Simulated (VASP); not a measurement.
Input of a VASP 6.6.1 run:

Contents of INCAR:

```
  PREC = Accurate
  ENCUT = 520
  EDIFF = 1E-6
  ISMEAR = -1
  SIGMA = 0.1
  LREAL = False
  LASPH = True
  NELM = 60
  ALGO = Normal
  ISIF = 2
  LWAVE = False
  LCHARG = False
  GGA = PS
  NBANDS = 38
```

The input KPOINTS:

```
Automatic mesh
0
Gamma
  12 12 3
```

File POSCAR:

```
Bi
1.0
    3.5594405229      0.0000000000      0.0000000000
   -1.7797202615      3.0825659161      0.0000000000
    0.0000000000      0.0000000000     11.8689403503
Bi
4
Direct
    0.0000000000      1.0000000000      0.0000000000
    0.0000000000      1.0000000000      0.5000000000
    0.3333333333      0.6666666667      0.2500000000
    0.6666666667      0.3333333333      0.7500000000
```

Potentials or basis: VASP PAW PBE potentials, release 64 (Bi_d).

Launch:

```console
$ cat potpaw_PBE.64/Bi_d/POTCAR > POTCAR
$ mpirun -np 1 vasp_std > vasp.out
```

Problem. What does it give for the pressure?

Solution. -4.0 GPa.

Problem. Estimate the band gap on the k mesh.

Solution. Zero (bands 30 and 31 overlap by 5.84 eV).

Stress tensor (GPa, compression positive):
```
-4.18  0.00  0.00
 0.00 -4.18  0.00
 0.00  0.00 -3.67
```

Caveat: the cell stands under tension; the PAW data sets were made with another functional, which shifts forces and pressure a little; spin-orbit coupling is left out, which moves the levels of the heavy elements.

The PBEsol single point behind this (4 atoms in its input) took 2.9 min on one MPI rank of Intel Xeon 6975P-C (Granite Rapids). The host was shared with other jobs, which can slow a run.
